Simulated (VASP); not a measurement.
Crystal: CaTlPtC6N6.

```
CELL_PARAMETERS angstrom
0.00000 5.28350 5.28350
5.28350 0.00000 5.28350
5.28350 5.28350 0.00000
ATOMIC_POSITIONS crystal
Ca 0.00000 0.00000 0.00000
Tl 0.75000 0.75000 0.75000
Pt 0.50000 0.50000 0.50000
C 0.80070 0.19930 0.19930
C 0.19930 0.19930 0.80070
C 0.80070 0.19930 0.80070
C 0.19930 0.80070 0.80070
C 0.80070 0.80070 0.19930
C 0.19930 0.80070 0.19930
N 0.68998 0.31002 0.31002
N 0.31002 0.31002 0.68998
N 0.68998 0.31002 0.68998
N 0.31002 0.68998 0.68998
N 0.68998 0.68998 0.31002
N 0.31002 0.68998 0.31002
```

Base run:

| Property | Result |
| --- | --- |
| Program | VASP 6.6.1 |
| Functional | PBE |
| Potentials or basis | VASP PAW PBE potentials, release 64 (Ca_sv, Tl_d, Pt, C, N) |
| Cutoff | 520 eV |
| k mesh | 4 × 4 × 4 |
| Occupations | gaussian, width 0.1 eV |
| Spin | no spin polarisation |

Its results: band gap on the k mesh zero (an odd number of electrons rules out a gap without spin polarisation); pressure 14.4 GPa; largest force 3.773 eV/Å.

Problem. The run is repeated on the same cell with these changes: spin from no spin polarisation to collinear spin; further incar settings from LREAL = Auto; ALGO = Normal; EDIFF = 1e-06; NBANDS = 56 to LREAL = Auto; ALGO = Normal; EDIFF = 1e-06; NBANDS = 60. What comes out?

Solution. Band gap on the k mesh zero (filled and empty bands overlap); pressure 14.7 GPa; net moment 1.00 μB per cell; site moments Ca +0.01; Tl +0.01; Pt +0.55; C +0.01; N +0.06 μB; largest force 3.819 eV/Å.

Caveats: the cell stands under pressure; spin-orbit coupling is left out, which moves the levels of the heavy elements; an odd number of electrons without spin polarisation forces a metal (at least some runs); a magnetic or distorted state may lie lower (at least some runs); forces of over 1 eV/Å act on the atoms, so gaps and moduli don't describe the material at rest (at least some runs).

Cost: of two timed runs behind this (PBE single point; inputs of 15 atoms), the shorter needed 3.1 min of wall time and the longer 8.6 min, on one MPI rank of Intel Xeon 6975P-C (Granite Rapids). Launch command: `mpirun -np 1 vasp_std > vasp.out`. The hosts were shared, so the times are rough.
